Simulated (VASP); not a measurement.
# H4C5S3O7 in VASP: a series of runs

Runs on H4C5S3O7. Level: r2SCAN+D3(BJ). Tasks: single point.

All numbers are computed with VASP 6.6.1; they aren't measurements. Logs are shortened: lines on timing, memory, paths and dates and some standing lists are left out, and cuts for length are marked.

## (1) The cell of the first run

The cell holds a disordered packing, 38 atoms: a = 9.916 Å, b = 9.916 Å, c = 9.916 Å, α = 90.00°, β = 90.00°, γ = 90.00°.

## (2) Single point, r2SCAN+D3(BJ)

POSCAR reads:

```
H4C5S3O7
1.0
    9.9159620000      0.0000000000      0.0000000000
    0.0000000000      9.9159620000      0.0000000000
    0.0000000000      0.0000000000      9.9159620000
O C H S
14 10 8 6
Direct
    0.1529150676      0.4817989419      0.6606318177
    0.0519868874      0.6791776733      0.5961600095
    0.5741752540      0.3886662736      0.3683757562
    0.4879607243      0.4904516576      0.1882419477
    0.5252238764      0.9428031289      0.7726330537
    0.6399580797      1.0691650492      0.6183767142
    0.2302651019      0.6412993515      0.2008277160
    0.1316463294      0.7979659462      0.0825436806
    0.7711405106      0.0844597831      0.3444547286
    0.4109636564      0.6702224151      0.9631138159
    1.0203548582      0.5245885371      0.9559637280
    0.0835420709      0.2638674896      0.4684467327
    0.4286220540      0.6415010465      0.5423679518
    0.3993056851      0.3928211907      0.8398075749
    0.1305672611      0.6214424783      0.6648472433
    0.5189410770      0.3917421224      0.2487504490
    0.5430032911      1.0490762268      0.6846536927
    0.1458759120      0.7373868516      0.1861644891
    0.8244585851      0.0031262726      0.4077768753
    0.5130112439      0.6326970595      0.9216251535
    0.9535938117      0.4959680160      1.0498426678
    0.1272594631      0.2051540738      0.3770284719
    0.4154312007      0.7457269401      0.4923576754
    0.3239322619      0.3037930157      0.8701021646
    0.0994961457      0.4400279065      0.5943850934
    0.1884839817      0.6662691930      0.7425099047
    0.5684874549      0.4803467379      0.4008083129
    0.5112968364      0.2878086866      0.2044582260
    0.6059220477      0.8947492941      0.7779174628
    0.4571417277      1.1118537969      0.6941736969
    0.2759792746      0.6135259494      0.1137660673
    0.0797300353      0.7521105870      0.2792568185
    0.8949812434     -0.1108717440      0.4941628457
    0.6524530852      0.5859542423      0.8630730937
    0.8688113165      0.4475208759      1.1763961984
    0.1627678686      0.1392603158      0.2379597663
    0.3992149224      0.8915322588      0.4363772269
    0.2386253598      0.1748695689      0.9006791272
```

INCAR.step1 reads:

```
SYSTEM = H4C5S3O7
PREC = Accurate
ENCUT = 1100
ISMEAR = -1
SIGMA = 0.02
LREAL = Auto
LASPH = .True.
NELM = 120
NBANDS = 109
GGA = PE
ALGO = Normal
EDIFF = 1E-5
LWAVE = .True.
LCHARG = .False.
GGA_COMPAT = .False.
```

INCAR.step2 reads:

```
SYSTEM = H4C5S3O7
PREC = Accurate
ENCUT = 1100
EDIFF = 1E-6
ISMEAR = -1
SIGMA = 0.02
LREAL = Auto
LASPH = .True.
NELM = 120
ALGO = Normal
ISIF = 2
LWAVE = .False.
LCHARG = .False.
METAGGA = R2SCAN
LMIXTAU = .True.
IVDW = 12
VDW_S6 = 1.0
VDW_S8 = 0.78981345
VDW_A1 = 0.49484001
VDW_A2 = 5.73083694
NBANDS = 109
ISTART = 1
GGA_COMPAT = .False.
```

KPOINTS reads:

```
regular mesh
0
Gamma
  1 1 1
  0 0 0
```

Potentials or basis: VASP PAW PBE potentials, release 64 (O_h, C_h, H_h, S).

On the command line:

```sh
cat potpaw_PBE.64/O_h/POTCAR potpaw_PBE.64/C_h/POTCAR potpaw_PBE.64/H_h/POTCAR potpaw_PBE.64/S/POTCAR > POTCAR
cp INCAR.step1 INCAR
mpirun -np 1 vasp_gam > vasp.out
cp INCAR.step2 INCAR
mpirun -np 1 vasp_gam > vasp.out
```

OUTCAR:

```text
SYSTEM = H4C5S3O7
   PREC = Accurate
   ENCUT = 1100
   EDIFF = 1E-6
   ISMEAR = -1
   LREAL = Auto
   LASPH = .True.
   NELM = 120
   ISIF = 2
   METAGGA = R2SCAN
   IVDW = 12
   ISTART = 1
 IVDW          = 12

 ion  position               nearest neighbor table
   1  0.153  0.482  0.661-  25 0.94  15 1.40
   2  0.052  0.679  0.596-  15 1.18
   3  0.574  0.389  0.368-  27 0.97  16 1.31
   4  0.488  0.490  0.188-  16 1.19
   5  0.525  0.943  0.773-  29 0.93  17 1.38
   6  0.640  0.069  0.618-  17 1.18
   7  0.230  0.641  0.201-  31 1.01  18 1.28
   8  0.132  0.798  0.083-  18 1.20
   9  0.771  0.084  0.344-  19 1.15
  10  0.411  0.670  0.963-  20 1.15
  11  0.020  0.525  0.956-  21 1.18
  12  0.084  0.264  0.468-  22 1.16
  13  0.429  0.642  0.542-  23 1.15
  14  0.399  0.393  0.840-  24 1.20
  15  0.131  0.621  0.665-  26 1.06   2 1.18   1 1.40
  16  0.519  0.392  0.249-  28 1.12   4 1.19   3 1.31
  17  0.543  0.049  0.685-  30 1.06   6 1.18   5 1.38
  18  0.146  0.737  0.186-  32 1.14   8 1.20   7 1.28
  19  0.824  0.003  0.408-   9 1.15  33 1.58
  20  0.513  0.633  0.922-  10 1.15  34 1.57
  21  0.954  0.496  0.050-  11 1.18  35 1.59
  22  0.127  0.205  0.377-  12 1.16  36 1.57
  23  0.415  0.746  0.492-  13 1.15  37 1.56
  24  0.324  0.304  0.870-  14 1.20  38 1.56
  25  0.099  0.440  0.594-   1 0.94
  26  0.188  0.666  0.743-  15 1.06
  27  0.568  0.480  0.401-   3 0.97
  28  0.511  0.288  0.204-  16 1.12
  29  0.606  0.895  0.778-   5 0.93
  30  0.457  0.112  0.694-  17 1.06
  31  0.276  0.614  0.114-   7 1.01
  32  0.080  0.752  0.279-  18 1.14
  33  0.895  0.889  0.494-  19 1.58
  34  0.652  0.586  0.863-  20 1.57
  35  0.869  0.448  0.176-  21 1.59
  36  0.163  0.139  0.238-  22 1.57
  37  0.399  0.892  0.436-  23 1.56
  38  0.239  0.175  0.901-  24 1.56

  LATTYP: Found a simple cubic cell.
 ALAT       =     9.9159620000

  Lattice vectors:

 A1 = (   9.9159620000,   0.0000000000,   0.0000000000)
 A2 = (   0.0000000000,   9.9159620000,   0.0000000000)
 A3 = (   0.0000000000,   0.0000000000,   9.9159620000)

Analysis of symmetry for initial positions (statically):
=====================================================================
 Subroutine PRICEL returns:
 Original cell was already a primitive cell.

 Routine SETGRP: Setting up the symmetry group for a
 simple cubic supercell.

 Subroutine GETGRP returns: Found  1 space group operations
 (whereof  1 operations were pure point group operations)
 out of a pool of 48 trial point group operations.

The static configuration has the point symmetry C_1 .

Analysis of symmetry for dynamics (positions and initial velocities):
=====================================================================
 Subroutine PRICEL returns:
 Original cell was already a primitive cell.

 Routine SETGRP: Setting up the symmetry group for a
 simple cubic supercell.

 Subroutine GETGRP returns: Found  1 space group operations
 (whereof  1 operations were pure point group operations)
 out of a pool of 48 trial point group operations.

The dynamic configuration has the point symmetry C_1 .

 Subroutine INISYM returns: Found  1 space group operations
 (whereof  1 operations are pure point group operations),
 and found     1 'primitive' translations

----------------------------------------------------------------------------------------

                                     Primitive cell

  volume of cell :     974.9999

  direct lattice vectors                    reciprocal lattice vectors
     9.915962000  0.000000000  0.000000000     0.100847502  0.000000000  0.000000000
     0.000000000  9.915962000  0.000000000     0.000000000  0.100847502  0.000000000
     0.000000000  0.000000000  9.915962000     0.000000000  0.000000000  0.100847502

  length of vectors
     9.915962000  9.915962000  9.915962000     0.100847502  0.100847502  0.100847502

  position of ions in fractional coordinates (direct lattice)
     0.152915068  0.481798942  0.660631818
     0.051986887  0.679177673  0.596160009
     0.574175254  0.388666274  0.368375756
     0.487960724  0.490451658  0.188241948
     0.525223876  0.942803129  0.772633054
     0.639958080  0.069165049  0.618376714
[... 30 lines left out ...]
     0.399214922  0.891532259  0.436377227
     0.238625360  0.174869569  0.900679127

  ion indices of the primitive-cell ions
   primitive index   ion index
                 1           1
                 2           2
                 3           3
                 4           4
                 5           5
                 6           6
[... 30 lines left out ...]
                37          37
                38          38

----------------------------------------------------------------------------------------

 KPOINTS: regular mesh

Automatic generation of k-mesh.
 Grid dimensions read from file:
 generate k-points for:    1    1    1

 Generating k-lattice:

  Cartesian coordinates                     Fractional coordinates (reciprocal lattice)
     0.100847502  0.000000000  0.000000000     1.000000000  0.000000000  0.000000000
     0.000000000  0.100847502  0.000000000     0.000000000  1.000000000  0.000000000
     0.000000000  0.000000000  0.100847502     0.000000000  0.000000000  1.000000000

  Length of vectors
     0.100847502  0.100847502  0.100847502

  Shift w.r.t. Gamma in fractional coordinates (k-lattice)
     0.000000000  0.000000000  0.000000000

 Subroutine IBZKPT returns following result:
 ===========================================

 Found      1 irreducible k-points:

 Following reciprocal coordinates:
            Coordinates               Weight
  0.000000  0.000000  0.000000      1.000000
   k-points           NKPTS =      1   k-points in BZ     NKDIM =      1   number of bands    NBANDS=    109
   number of dos      NEDOS =    301   number of ions     NIONS =     38
   total plane-waves  NPLWV = ******
   dimension x,y,z NGX =   108 NGY =  108 NGZ =  108
   dimension x,y,z NGXF=   216 NGYF=  216 NGZF=  216
   ions per type =              14  10   8   6
   NGX,Y,Z   is equivalent  to a cutoff of  18.11, 18.11, 18.11 a.u.
   NGXF,Y,Z  is equivalent  to a cutoff of  36.21, 36.21, 36.21 a.u.
 SYSTEM =  H4C5S3O7
   PREC   = accura    normal or accurate (medium, high low for compatibility)
   ISTART =      1    job   : 0-new  1-cont  2-samecut
   ICHARG =      0    charge: 1-file 2-atom 10-const
   ISPIN  =      1    spin polarized calculation?
   LNONCOLLINEAR =      F non collinear calculations
   LSORBIT =      F    spin-orbit coupling
   LASPH  =      T    aspherical Exc in radial PAW
   ENCUT  = 1100.0 eV  80.85 Ry    8.99 a.u.  26.82 26.82 26.82*2*pi/ulx,y,z
   NELM   =    120;   NELMIN=  2; NELMDL=  0     # of ELM steps
   EDIFF  = 0.1E-05   stopping-criterion for ELM
   LREAL  =      T    real-space projection
   EDIFFG = 0.1E-04   stopping-criterion for IOM
   NSW    =      0    number of steps for IOM
   IBRION =     -1    ionic relax: 0-MD 1-quasi-New 2-CG
   NFREE  =      0    steps in history (QN), initial steepest desc. (CG)
   ISIF   =      2    stress and relaxation
   ISYM   =      2    0-nonsym 1-usesym 2-fastsym
   POTIM  = 0.5000    time-step for ionic-motion
   TEBEG  =    0.0;   TEEND  =   0.0 temperature during run
   PSTRESS=    0.0 pullay stress
   NELECT =     168.0000    total number of electrons
   NUPDOWN=      -1.0000    fix difference up-down
   EMIN   =  10.00;   EMAX   =-10.00  energy-range for DOS
   EFERMI =   0.00;   METHOD = LEGACY
   ISMEAR =    -1;   SIGMA  =   0.02  broadening in eV -4-tet -1-fermi 0-gaus
   EFERMI_NEDOS =   21; number of points for ismear=-14 and -15
   IALGO  =     38    algorithm
   IMIX   =      4    mixing-type and parameters
     AMIX     =   0.40;   BMIX     =  1.00
     AMIX_MAG =   1.60;   BMIX_MAG =  1.00
  volume/ion in A,a.u.               =      25.66       173.15
  Fermi-wavevector in a.u.,A,eV,Ry     =   0.910982  1.721506 11.291311  0.829888
  Thomas-Fermi vector in A             =   2.035208
   LORBIT       =      0    0 simple, 1 ext, 2 COOP (PROOUT), +10 PAW based schemes
   METAGGA = R2SCAN    functional components
   LHFCALC =     F    Hartree Fock is set to
   AEXX    =    0.0000 exact exchange contribution
   IVDW    =    12    specifies the selected vdW correction
   LEPSILON=     F    determine dielectric tensor
   LRPA    =     F    only Hartree local field effects (RPA)
 non-spin polarized calculation
  energy-cutoff  :     1100.00
  volume of cell :      975.00
 maximum number of plane-waves:     40363
 NGX is ok and might be reduce to   108
   NGX = 53   NGY = 53   NGZ = 53

 number of electron     168.0000000 magnetization

 Free energy of the ion-electron system (eV)
  ---------------------------------------------------
  ext. energy  EPLUGINS =         0.00000000
  ---------------------------------------------------
  free energy    TOTEN  =      -284.89172510 eV

  energy without entropy =     -284.89172510  energy(sigma->0) =     -284.89172510

 E-fermi :  -2.8409     XC(G=0):  -5.5124

 val. band max:       -3.3808272665   @ k =   0.0000   0.0000   0.0000
 cond. band min:       0.8532904249   @ k =   0.0000   0.0000   0.0000
 fundamental gap:      4.2341176914
 Fermi energy:        -2.8408547436

 k-point     1 :       0.0000    0.0000    0.0000
  band No.  band energies     occupation
      1     -27.1656      2.00000
      2     -27.0730      2.00000
      3     -26.9639      2.00000
      4     -26.9179      2.00000
      5     -26.6365      2.00000
      6     -26.5499      2.00000
[... 88 lines left out ...]
     95       1.8123      0.00000
     96       2.0297      0.00000
 [bands above 96 left out]

------------------------ aborting loop because EDIFF is reached ----------------------------------------

 Edisp (eV)   -0.90955

 E8    (eV) :    -0.1879

  FORCE on cell =-STRESS in cart. coord.  units (eV):
  Direction    XX          YY          ZZ          XY          YZ          ZX
  --------------------------------------------------------------------------------------
  -------------------------------------------------------------------------------------
  Total       0.75480    -3.27310    -2.57466    -5.49109    -0.21032     7.57850
  in kB       1.24033    -5.37855    -4.23083    -9.02328    -0.34561    12.45344
  external pressure =       -2.79 kB  Pullay stress =        0.00 kB

 VOLUME and BASIS-vectors are now :
 -----------------------------------------------------------------------------
  energy-cutoff  :     1100.00
  volume of cell :      975.00
      direct lattice vectors                 reciprocal lattice vectors
     9.915962000  0.000000000  0.000000000     0.100847502  0.000000000  0.000000000
     0.000000000  9.915962000  0.000000000     0.000000000  0.100847502  0.000000000
     0.000000000  0.000000000  9.915962000     0.000000000  0.000000000  0.100847502

 POSITION                                       TOTAL-FORCE (eV/Angst)
 -----------------------------------------------------------------------------------
      1.51630      4.77750      6.55080         0.995590      2.450675      1.434068
      0.51550      6.73470      5.91150        -0.628839      0.428787     -0.826621
      5.69350      3.85400      3.65280         0.091617     -0.104175      0.974886
      4.83860      4.86330      1.86660        -0.611581      1.249680     -0.519138
      5.20810      9.34880      7.66140        -1.496570      1.676165     -0.616090
      6.34580      0.68584      6.13180         0.792557      0.157518     -0.537146
[... 30 lines left out ...]
      3.95860      8.84040      4.32710        -0.047426     -0.476006     -0.168377
      2.36620      1.73400      8.93110         0.163636      0.696557     -0.084574
 -----------------------------------------------------------------------------------
    total drift:                                0.004152     -0.001926      0.000666

  FREE ENERGIE OF THE ION-ELECTRON SYSTEM (eV)
  ---------------------------------------------------
  free  energy   TOTEN  =      -285.8012778772 eV

  energy  without entropy=     -285.8012778772  energy(sigma->0) =     -285.80127788
```

It took 35 min on 1 thread of Intel Xeon Platinum 8259CL at 2.50GHz (Skylake/Cascade Lake), shared host; peak memory 2.4 GiB.

Results:

```
Free energy                : -285.8013 eV
Pressure                   : -0.3 GPa
Largest force              : 3.721 eV/Å
Band gap on the k mesh     : 4.23 eV
Dispersion energy per atom : -0.024 eV
```

Forces in eV/Å, atoms in the order of the input:
```
O    0.996  2.451  1.434
O   -0.629  0.429 -0.827
O    0.092 -0.104  0.975
O   -0.612  1.250 -0.519
O   -1.497  1.676 -0.616
O    0.793  0.158 -0.537
O    2.217 -2.987 -0.074
O   -0.462  0.919 -0.561
O   -0.164  0.502 -0.421
O   -0.293  0.047  0.028
O   -1.176 -0.307  1.510
O    0.474 -0.268  0.350
O    0.113 -0.799  0.009
O   -2.387 -2.360  0.984
C   -0.188 -3.023 -0.213
C    0.230 -2.016 -1.276
C    0.087 -1.429  1.531
C   -2.056  1.252  0.161
C    0.549 -1.295  1.005
C    1.150 -0.221 -0.432
C    0.412 -0.367 -0.247
C   -0.752  0.223 -1.198
C   -0.096  1.235 -0.025
C    2.036  1.497 -1.016
H   -0.978 -0.409 -1.181
H    0.930  0.334  0.930
H    0.209  0.319  0.409
H    0.010  0.520  0.446
H    1.774 -1.130 -0.052
H   -1.154  0.791 -0.186
H   -0.610  0.945  1.362
H    0.905 -0.015 -0.740
S   -0.382  0.921 -0.805
S   -0.698  0.401  0.329
S    0.820  0.614 -1.216
S    0.223  0.029  0.934
S   -0.047 -0.476 -0.168
S    0.164  0.697 -0.085
```

Stress tensor (GPa, compression positive):
```
 0.12 -0.90  1.25
-0.90 -0.54 -0.03
 1.25 -0.03 -0.42
```

Caveat: the k points lie up to 0.63 Å⁻¹ apart; the atoms stand as in a frame of molecular dynamics; the PAW data sets were made with another functional, which shifts forces and pressure a little.

[end of part 1 of 2]
